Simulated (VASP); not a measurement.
# Hf2TiB2 (P-3m1) in VASP: relaxation of cell and atoms with PBE

Aim: the relaxation of cell and atoms of Hf2TiB2 with PBE.

Program: VASP 6.6.1. These are calculated values, not measurements. Logs are shortened: lines on timing, memory, paths and dates and some standing lists are left out, and cuts for length are marked.

## (1) The cell of the first run

The structure is trigonal, space group P-3m1 (No. 164). Conventional cell: a = 3.772 Å, b = 3.772 Å, c = 6.215 Å, α = 90.00°, β = 90.00°, γ = 120.00°. Hf (site symmetry 3m) has 4 B at 2.24 to 2.30 Å and 3 Hf at 2.64 Å within 3.0 Å. Ti (site symmetry -3m) has 6 B at 2.71 Å and 6 Hf at 3.21 Å within 3.6 Å. Within 3.0 Å of B (site symmetry 3m) lie 4 Hf at 2.24 to 2.30 Å and 3 Ti at 2.71 Å.

The cell was generated, and may not be a known phase.

## (2) Relaxation of cell and atoms, PBE

File INCAR:

```
SYSTEM = Hf2TiB2
PREC = Accurate
ENCUT = 640
EDIFF = 1E-7
ISMEAR = 0
SIGMA = 0.1
LREAL = .FALSE.
LASPH = .TRUE.
NELM = 120
ALGO = Normal
ISIF = 3
LWAVE = .FALSE.
LCHARG = .FALSE.
GGA = PE
IBRION = 2
NSW = 90
EDIFFG = -0.04
GGA_COMPAT = .FALSE.
NELMIN = 4
KPAR = 8
```

File KPOINTS:

```
regular mesh
0
G
  6 6 4
  0 0 0
```

File POSCAR:

```
Hf2TiB2
1.0
    3.7715246200      0.0000000000      0.0000000000
   -1.8857623100      3.2662361300      0.0000000000
    0.0000000000      0.0000000000      6.2150730700
Hf Ti B
2 1 2
Direct
    0.3333333300      0.6666666700      0.6200000000
    0.6666666700      0.3333333300      0.3800000000
    0.0000000000      0.0000000000      0.0000000000
    0.3333333300      0.6666666700      0.2599999900
    0.6666666700      0.3333333300      0.7400000100
```

Potentials or basis: VASP PAW PBE potentials, release 64 (Hf_pv, Ti_sv, B).

Launch:

```sh
> cat potpaw_PBE.64/Hf_pv/POTCAR potpaw_PBE.64/Ti_sv/POTCAR potpaw_PBE.64/B/POTCAR > POTCAR
> mpirun -np 8 vasp_std > vasp.out
```

OUTCAR:

```text
SYSTEM = Hf2TiB2
   PREC = Accurate
   ENCUT = 640
   EDIFF = 1E-7
   ISMEAR = 0
   LREAL = .FALSE.
   LASPH = .TRUE.
   NELM = 120
   ISIF = 3
   GGA = PE
   IBRION = 2
   NSW = 90
   EDIFFG = -0.04
   NELMIN = 4

 ion  position               nearest neighbor table
   1  0.333  0.667  0.620-   4 2.24   5 2.30   5 2.30   5 2.30   2 2.64   2 2.64   2 2.64   3 3.21
                             3 3.21   3 3.21
   2  0.667  0.333  0.380-   5 2.24   4 2.30   4 2.30   4 2.30   1 2.64   1 2.64   1 2.64   3 3.21
                             3 3.21   3 3.21
   3  0.000  0.000  0.000-   1 3.21   2 3.21   1 3.21   2 3.21   2 3.21   1 3.21
   4  0.333  0.667  0.260-   1 2.24   2 2.30   2 2.30   2 2.30
   5  0.667  0.333  0.740-   2 2.24   1 2.30   1 2.30   1 2.30

  LATTYP: Found a hexagonal cell.
 ALAT       =     3.7715246200
 C/A-ratio  =     1.6478940737

  Lattice vectors:

 A1 = (   3.7715246200,   0.0000000000,   0.0000000000)
 A2 = (  -1.8857623100,   3.2662361300,   0.0000000000)
 A3 = (   0.0000000000,   0.0000000000,   6.2150730700)

Analysis of symmetry for initial positions (statically):
=====================================================================
 Subroutine PRICEL returns:
 Original cell was already a primitive cell.

 Routine SETGRP: Setting up the symmetry group for a
 hexagonal supercell.

 Subroutine GETGRP returns: Found 12 space group operations
 (whereof 12 operations were pure point group operations)
 out of a pool of 24 trial point group operations.

The static configuration has the point symmetry D_3d.

Analysis of symmetry for dynamics (positions and initial velocities):
=====================================================================
 Subroutine PRICEL returns:
 Original cell was already a primitive cell.

 Routine SETGRP: Setting up the symmetry group for a
 hexagonal supercell.

 Subroutine GETGRP returns: Found 12 space group operations
 (whereof 12 operations were pure point group operations)
 out of a pool of 24 trial point group operations.

The dynamic configuration has the point symmetry D_3d.

 Subroutine INISYM returns: Found 12 space group operations
 (whereof 12 operations are pure point group operations),
 and found     1 'primitive' translations

----------------------------------------------------------------------------------------

                                     Primitive cell

  volume of cell :      76.5616

  direct lattice vectors                    reciprocal lattice vectors
     3.771524620  0.000000000  0.000000000     0.265144763  0.153081400  0.000000000
    -1.885762310  3.266236130  0.000000000     0.000000000  0.306162800  0.000000000
     0.000000000  0.000000000  6.215073070     0.000000000  0.000000000  0.160899154

  length of vectors
     3.771524620  3.771524618  6.215073070     0.306162800  0.306162800  0.160899154

  position of ions in fractional coordinates (direct lattice)
     0.333333330  0.666666670  0.620000000
     0.666666670  0.333333330  0.380000000
     0.000000000  0.000000000  0.000000000
     0.333333330  0.666666670  0.259999990
     0.666666670  0.333333330  0.740000010

  ion indices of the primitive-cell ions
   primitive index   ion index
                 1           1
                 2           2
                 3           3
                 4           4
                 5           5

----------------------------------------------------------------------------------------

 KPOINTS: regular mesh

Automatic generation of k-mesh.
 Grid dimensions read from file:
 generate k-points for:    6    6    4

 Generating k-lattice:

  Cartesian coordinates                     Fractional coordinates (reciprocal lattice)
     0.044190794  0.025513567  0.000000000     0.166666667  0.000000000  0.000000000
     0.000000000  0.051027133  0.000000000     0.000000000  0.166666667  0.000000000
     0.000000000  0.000000000  0.040224789     0.000000000  0.000000000  0.250000000

  Length of vectors
     0.051027133  0.051027133  0.040224789

  Shift w.r.t. Gamma in fractional coordinates (k-lattice)
     0.000000000  0.000000000  0.000000000

 Subroutine IBZKPT returns following result:
 ===========================================

 Found     24 irreducible k-points:

 Following reciprocal coordinates:
            Coordinates               Weight
  0.000000  0.000000  0.000000      1.000000
  0.166667  0.000000  0.000000      6.000000
  0.333333  0.000000  0.000000      6.000000
  0.500000  0.000000  0.000000      3.000000
  0.166667  0.166667  0.000000      6.000000
  0.333333  0.166667  0.000000     12.000000
[... 16 lines left out ...]
  0.333333  0.166667  0.500000     12.000000
  0.333333  0.333333  0.500000      2.000000
   k-points           NKPTS =     24   k-points in BZ     NKDIM =     24   number of bands    NBANDS=     23
   number of dos      NEDOS =    301   number of ions     NIONS =      5
   total plane-waves  NPLWV =  55296
   dimension x,y,z NGX =    32 NGY =   32 NGZ =   54
   dimension x,y,z NGXF=    64 NGYF=   64 NGZF=  108
   ions per type =               2   1   2
   NGX,Y,Z   is equivalent  to a cutoff of  14.11, 14.11, 14.44 a.u.
   NGXF,Y,Z  is equivalent  to a cutoff of  28.21, 28.21, 28.89 a.u.
 SYSTEM =  Hf2TiB2
   PREC   = accura    normal or accurate (medium, high low for compatibility)
   ISTART =      0    job   : 0-new  1-cont  2-samecut
   ICHARG =      2    charge: 1-file 2-atom 10-const
   ISPIN  =      1    spin polarized calculation?
   LNONCOLLINEAR =      F non collinear calculations
   LSORBIT =      F    spin-orbit coupling
   LASPH  =      T    aspherical Exc in radial PAW
   ENCUT  =  640.0 eV  47.04 Ry    6.86 a.u.   7.78  7.78 12.82*2*pi/ulx,y,z
   NELM   =    120;   NELMIN=  4; NELMDL= -5     # of ELM steps
   EDIFF  = 0.1E-06   stopping-criterion for ELM
   LREAL  =      F    real-space projection
   EDIFFG = -.4E-01   stopping-criterion for IOM
   NSW    =     90    number of steps for IOM
   IBRION =      2    ionic relax: 0-MD 1-quasi-New 2-CG
   NFREE  =      1    steps in history (QN), initial steepest desc. (CG)
   ISIF   =      3    stress and relaxation
   ISYM   =      2    0-nonsym 1-usesym 2-fastsym
   POTIM  = 0.5000    time-step for ionic-motion
   TEBEG  =    0.0;   TEEND  =   0.0 temperature during run
   PSTRESS=    0.0 pullay stress
   NELECT =      38.0000    total number of electrons
   NUPDOWN=      -1.0000    fix difference up-down
   EMIN   =  10.00;   EMAX   =-10.00  energy-range for DOS
   EFERMI =   0.00;   METHOD = LEGACY
   ISMEAR =     0;   SIGMA  =   0.10  broadening in eV -4-tet -1-fermi 0-gaus
   EFERMI_NEDOS =   21; number of points for ismear=-14 and -15
   IALGO  =     38    algorithm
   IMIX   =      4    mixing-type and parameters
     AMIX     =   0.40;   BMIX     =  1.00
     AMIX_MAG =   1.60;   BMIX_MAG =  1.00
  volume/ion in A,a.u.               =      15.31       103.33
  Fermi-wavevector in a.u.,A,eV,Ry     =   1.296181  2.449428 22.858960  1.680086
  Thomas-Fermi vector in A             =   2.427654
   LORBIT       =      0    0 simple, 1 ext, 2 COOP (PROOUT), +10 PAW based schemes
   GGA     = PE    functional components
   LHFCALC =     F    Hartree Fock is set to
   AEXX    =    0.0000 exact exchange contribution
   IVDW    =     0    specifies the selected vdW correction
   LEPSILON=     F    determine dielectric tensor
   LRPA    =     F    only Hartree local field effects (RPA)
 conjugate gradient relaxation of ions
 non-spin polarized calculation
 Gauss-broadening in eV      SIGMA  =   0.10
  energy-cutoff  :      640.00
  volume of cell :       76.56
 maximum number of plane-waves:      2840
 NGX is ok and might be reduce to    32

--------------------------------------- Ionic step        1  -------------------------------------------

 number of electron      38.0000005 magnetization

 Free energy of the ion-electron system (eV)
  ---------------------------------------------------
  ext. energy  EPLUGINS =         0.00000000
  ---------------------------------------------------
  free energy    TOTEN  =       -39.23817876 eV

  energy without entropy =      -39.21577211  energy(sigma->0) =      -39.22697544

------------------------ aborting loop because EDIFF is reached ----------------------------------------

  FORCE on cell =-STRESS in cart. coord.  units (eV):
  Direction    XX          YY          ZZ          XY          YZ          ZX
  --------------------------------------------------------------------------------------
  -------------------------------------------------------------------------------------
  Total        2.9100767      2.9100767      9.5521774      0.0000000      0.0000000      0.0000000
  in kB       60.8981722     60.8981722    199.8951219      0.0000000      0.0000000      0.0000000
  external PRESSURE =     107.2304888 kB  Pullay stress =       0.0000000 kB
[... 98 lines left out ...]
  FREE ENERGIE OF THE ION-ELECTRON SYSTEM (eV)
  ---------------------------------------------------
  free  energy   TOTEN  =       -41.1426643617 eV

  energy  without entropy=      -41.1272780113  energy(sigma->0) =      -41.13497119

[... ionic steps 4 to 24 ...]

--------------------------------------- Ionic step       25  -------------------------------------------

 number of electron      38.0000001 magnetization

------------------------ aborting loop because EDIFF is reached ----------------------------------------

  FORCE on cell =-STRESS in cart. coord.  units (eV):
  Direction    XX          YY          ZZ          XY          YZ          ZX
  --------------------------------------------------------------------------------------
  -------------------------------------------------------------------------------------
  Total       -0.0812221     -0.0812221      0.0472590      0.0000000     -0.0000000      0.0000000
  in kB       -1.7024399     -1.7024399      0.9905639      0.0000000     -0.0000000      0.0000000
  external PRESSURE =      -0.8047720 kB  Pullay stress =       0.0000000 kB
[... 63 lines left out ...]
  energy  without entropy=      -42.6824544816  energy(sigma->0) =      -42.69063873

--------------------------------------- Ionic step       27  -------------------------------------------

 number of electron      38.0000000 magnetization

 Free energy of the ion-electron system (eV)
  ---------------------------------------------------
  ext. energy  EPLUGINS =         0.00000000
  ---------------------------------------------------
  free energy    TOTEN  =       -42.69910460 eV

  energy without entropy =      -42.68260219  energy(sigma->0) =      -42.69085339

 E-fermi :   5.2541     XC(G=0): -11.4405

 val. band max:        5.2276099015   @ k =   0.5000   0.0000   0.2500
 cond. band min:       5.3342882499   @ k =   0.1667   0.0000   0.5000
 fundamental gap:      0.1066783484
 Fermi energy:         5.2540818008

 k-point     1 :       0.0000    0.0000    0.0000
  band No.  band energies     occupation
      1     -50.8467      2.00000
      2     -27.0709      2.00000
      3     -27.0596      2.00000
      4     -27.0596      2.00000
      5     -25.0166      2.00000
      6     -24.7505      2.00000
[... 645 lines left out ...]
  FREE ENERGIE OF THE ION-ELECTRON SYSTEM (eV)
  ---------------------------------------------------
  free  energy   TOTEN  =       -42.6991045956 eV

  energy  without entropy=      -42.6826021903  energy(sigma->0) =      -42.69085339

 reached required accuracy - stopping structural energy minimisation
```

It took 4.6 min on 8 MPI ranks of Intel Xeon Platinum 8488C (Sapphire Rapids), shared host; peak memory 0.31 GiB.

What came out:

```
Free energy                           : -42.6991 eV
Relaxed volume                        : 15.25 Å³/atom
Relaxed cell                          : a = 3.366 Å, b = 3.366 Å, c = 7.769 Å, α = 90.00°, β = 90.00°, γ = 120.00°
Space group after relaxing (to 0.1 Å) : P-3m1 (No. 164)
Energy gained by relaxing             : 692.2 meV/atom
Ionic steps                           : 27
Pressure after relaxing               : 0.2 GPa
Largest force after relaxing          : 0.027 eV/Å
Band gap on the k mesh                : zero (bands 19 and 20 overlap by 0.60 eV)
```

Forces on the atoms (eV/Å):
```
Hf   0.000  0.000 -0.027
Hf   0.000  0.000  0.027
Ti   0.000  0.000  0.000
B    0.000  0.000  0.007
B    0.000  0.000 -0.007
```

Step by step:
```
step  energy change (eV)  largest force (eV/Å)  pressure (GPa)  volume (Å³)
   1              0.0000                6.2705           10.72        76.56
   2             -1.7840                1.2864          -12.89        88.38
   3             -1.9045                1.4320           -9.98        85.20
   4             -2.3924                1.9246            4.50        75.35
   5             -2.3939                1.9031            3.69        75.75
   6             -2.7680                0.9416            3.22        74.13
   7             -2.8585                0.1521            3.35        72.82
   8             -2.8822                0.2777           -2.98        76.34
   9             -2.8884                0.2397           -1.10        75.21
  10             -2.9407                0.1188           -1.21        75.93
  11             -3.0609                0.8407           -1.24        77.60
  12             -3.1503                1.4481           -1.30        80.22
  13             -3.1693                1.3554           -1.37        79.55
  14             -3.1837                1.3164           -1.58        79.72
  15             -3.2142                1.1880           -2.18        80.19
  16             -3.2376                0.9066           -3.19        80.99
  17             -3.2710                0.8835           -2.68        80.44
  18             -3.3537                0.8092           -0.99        78.81
  19             -3.4277                0.5454            3.09        75.61
  20             -3.4526                0.1474            0.59        76.38
  21             -3.4540                0.0601           -0.09        76.60
  22             -3.4554                0.0614           -0.11        76.58
  23             -3.4587                0.0681           -0.10        76.51
  24             -3.4589                0.0865           -0.07        76.37
  25             -3.4600                0.0773           -0.08        76.44
  26             -3.4606                0.0438            0.07        76.34
  27             -3.4609                0.0266            0.23        76.24
```

Final structure:
```xyz
5
Lattice="3.3662 0.0000 0.0000 -1.6831 2.9152 0.0000 0.0000 0.0000 7.7693" Properties=species:S:1:pos:R:3 pbc="T T T"
Hf    0.0000    1.9435    5.2299
Hf    1.6831    0.9717    2.5393
Ti    0.0000    0.0000    0.0000
B     0.0000    1.9435    1.2690
B     1.6831    0.9717    6.5003
```

Caveat: a cell axis changed by over 15 % at a fixed basis, so the end point is rough; spin-orbit coupling is left out, which moves the levels of the heavy elements.

The gap in the log of VASP goes by the Fermi energy; the results here count the filled bands.